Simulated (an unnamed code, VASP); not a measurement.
# Ru in VASP and in the unnamed code

File POSCAR:

```
Ru
1.0
    4.4030075769      0.0000000000      0.0000000000
   -2.2015037884      3.8131164147      0.0000000000
    0.0000000000      0.0000000000      2.7677771263
Ru
3
Direct
    0.0000000000      0.0000000000      0.0000000000
    0.3333333333      0.6666666667      0.5000000000
    0.6666666667      0.3333333333      0.5000000000
```

The input INCAR.step1:

```
PREC     = Accurate       # precision mode
ENCUT    = 520            # plane-wave cutoff, eV
ISMEAR   = -1             # smearing method
SIGMA    = 0.1            # smearing width, eV
LREAL    = F              # projectors in reciprocal space
LASPH    = T              # aspherical terms in the spheres
NELM     = 100            # most SCF steps
NBANDS   = 28             # bands
GGA      = PE             # functional
ALGO     = Normal         # electronic algorithm
EDIFF    = 1E-4           # SCF threshold, eV
LWAVE    = T              # write WAVECAR
LCHARG   = F              # write CHGCAR
```

File INCAR.step2:

```
PREC     = Accurate       # precision mode
ENCUT    = 520            # plane-wave cutoff, eV
EDIFF    = 1E-6           # SCF threshold, eV
ISMEAR   = -1             # smearing method
SIGMA    = 0.1            # smearing width, eV
LREAL    = F              # projectors in reciprocal space
LASPH    = T              # aspherical terms in the spheres
NELM     = 100            # most SCF steps
ALGO     = Normal         # electronic algorithm
ISIF     = 2              # what is computed and relaxed
LWAVE    = F              # write WAVECAR
LCHARG   = T              # write CHGCAR
METAGGA  = R2SCAN         # meta-GGA
LMIXTAU  = T            
LELF     = T              # ELF
LVHAR    = T            
NBANDS   = 28             # bands
ISTART   = 1
```

File KPOINTS:

```
regular mesh
0
Gamma
  10 10 13
```

Input for the unnamed code:

```yaml
crystal:
  lattice:
    - [4.4030075769, 0.0, 0.0]
    - [-2.2015037884, 3.8131164147, 0.0]
    - [0.0, 0.0, 2.7677771263]
  atoms:
    - { symbol: Ru, position: [0.0, 0.0, 0.0] }
    - { symbol: Ru, position: [0.3333333333, 0.6666666667, 0.5] }
    - { symbol: Ru, position: [0.6666666667, 0.3333333333, 0.5] }
hamiltonian:
  xc: r2scan
  pseudopotentials:
    kind: paw
    paw:
      Ru: "pseudopotentials/Ru.paw"
basis:
  ecutwfc: 500
  fft_grid_basis: typed
kpoints:
  mp_grid: { grid: [10, 10, 13], shift: [0, 0, 0] }
magnetization:
  spin_polarized: false
scf:
  occupations: { method: fermi_dirac, width: 0.1 }
  lower_state_search: "off"
output:
  stress: true
```

Alike in both runs: task single point; functional r2SCAN; k mesh 10 × 10 × 13; occupations fermi-dirac, width 0.1 eV; no spin polarisation.

|  | VASP | unnamed code |
| --- | --- | --- |
| version | VASP 6.6.1 | unnamed code |
| potentials or method | VASP PAW PBE potentials, release 64 (Ru_pv) | plane waves (500 eV) with PAW, scalar-relativistic |
| plane-wave cutoff (eV) | 520 | 500 |
| valence electrons in the cell | 42 | 48 |

VASP gave:

| Quantity | Value |
| --- | --- |
| pressure (GPa) | -26.5 |
| traceless stress, the component that is largest in VASP (GPa) | 2.55 |

**Question.** What did the unnamed code give for the same quantities?

**Answer.** Pressure (GPa): -27.3; traceless stress, the component that is largest in VASP (GPa): 2.70.

VASP's potentials were made for PBE, not for r2SCAN. VASP's potentials hold 42 valence electrons a cell and the unnamed code's 48, so a difference there can come from the potentials and not from the codes.

Time and hardware:

|  | VASP | unnamed code |
| --- | --- | --- |
| wall time | not given | 30 s |
| run on | 1 core | 1 thread |
| processor | AMD EPYC 7R43 (Zen 3) | Intel Xeon Platinum 8259CL (Skylake/Cascade Lake) |
| launch command | `mpirun -np 1 vasp_std > vasp.out` | `dft run input.yaml --threads 1 --pin off --max-ram 3584MiB --backend cpu --events-out ev --progress --plain --runs-dir out` |

Each run was timed once on a shared host, so it is rough. A time includes anything else that the run computed. The unnamed code was a development build.
